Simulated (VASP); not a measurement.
Ni: single point with PBE

Crystal: Ni.

```xyz
1
Lattice="0.0000 1.7638 1.7638 1.7638 0.0000 1.7638 1.7638 1.7638 0.0000" Properties=species:S:1:pos:R:3 pbc="T T T"
Ni    0.0000    0.0000    0.0000
```

```yaml
Program: VASP 6.6.1
Task: single point
Functional: PBE
Potentials_or_basis: VASP PAW PBE potentials, release 64 (Ni_sv_GW)
Cutoff: 690 eV
k_mesh: 14 × 14 × 14
Occupations: fermi-dirac, width 0.0005 eV
Spin: collinear spin, ferromagnetic start
Starting_moments: "[2.0] μB"
```

| Item | Value |
| --- | --- |
| Pressure | -2.0 GPa |
| Net moment | 0.68 μB per cell |
| Site moments | Ni +0.73 μB |
| Valence electrons inside the program's atomic spheres | Ni 16.34 |

Levels at points of the mesh, in eV from the Fermi level:
Spin up:
```csv
k point,band 7,band 8,band 9,band 10,band 11,band 12
"(0.00, 0.00, 0.00)",-2.50,-2.50,-1.32,-1.32,23.38,27.25
"(0.50, 0.00, 0.00)",-2.48,-0.68,-0.68,-0.39,5.49,21.92
"(0.50, 0.50, 0.00)",-0.61,-0.56,-0.56,2.32,9.04,14.61
```
Spin down:
```csv
k point,band 6,band 7,band 8,band 9,band 10,band 11,band 12,band 13
"(0.00, 0.00, 0.00)",-1.68,-1.68,-1.68,-0.68,-0.68,23.19,27.23,27.23
"(0.50, 0.00, 0.00)",-1.80,-1.80,-0.47,0.16,0.16,5.96,21.75,24.45
"(0.50, 0.50, 0.00)",-3.58,0.06,0.40,0.40,2.27,9.31,14.61,14.61
```

Run time: 43 s on 1 thread of Intel(R) Xeon(R) Platinum 8488C (Sapphire Rapids), with other jobs on the host, peak memory 0.2 GiB.
